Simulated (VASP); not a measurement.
Input of a VASP 6.6.1 run:

File INCAR:

```
PREC     = Accurate       # precision mode
ENCUT    = 520            # plane-wave cutoff, eV
EDIFF    = 1E-6           # SCF threshold, eV
ISMEAR   = 0              # smearing method
SIGMA    = 0.02           # smearing width, eV
LREAL    = False          # projectors in reciprocal space
LASPH    = True           # aspherical terms in the spheres
NELM     = 80             # most SCF steps
ALGO     = Normal         # electronic algorithm
ISIF     = 2              # what is computed and relaxed
LWAVE    = False          # write WAVECAR
LCHARG   = True           # write CHGCAR
GGA      = PS             # functional
LELF     = True           # ELF
LVHAR    = True         
NBANDS   = 11             # bands
```

File KPOINTS:

```
Automatic mesh
0
Gamma
  10 10 10
```

POSCAR

```
MgO
1.0
    0.0000000000      2.1074818670      2.1074818670
    2.1074818670      0.0000000000      2.1074818670
    2.1074818670      2.1074818670      0.0000000000
Mg O
1 1
Direct
    1.0000000000      0.0000000000      0.0000000000
    0.5000000000      0.5000000000      0.5000000000
```

Potentials or basis: VASP PAW PBE potentials, release 64 (Mg, O).

Command:

```sh
$ cat potpaw_PBE.64/Mg/POTCAR potpaw_PBE.64/O/POTCAR > POTCAR
$ mpirun -np 1 vasp_std > vasp.out
```

Predict the pressure.

-0.6 GPa.

Predict the band gap on the k mesh.

4.61 eV.

Caveat: the PAW data sets were made with another functional, which shifts forces and pressure a little.

**What was measured.**

From “Electronic structure of alkaline earth and post-transition metal oxides”, 2009, arxiv:0908.1581, for a bulk crystal of MgO: band gap 7.83 eV.

Measured gap of MgO: 7.83 eV (quoted in “Electronic structure of alkaline earth and post-transition metal oxides”, 2009, arxiv:0908.1581). This calculation gives 4.61 eV (-3.22 eV). The value is that of PBEsol, without temperature or zero-point motion. Semilocal functionals fall short of measured gaps as a rule.

Time and hardware: the PBEsol single point behind this (2 atoms in its input) took 15 s of wall time on one MPI rank of Intel Xeon Platinum 8375C (Ice Lake). The host was shared with other jobs.
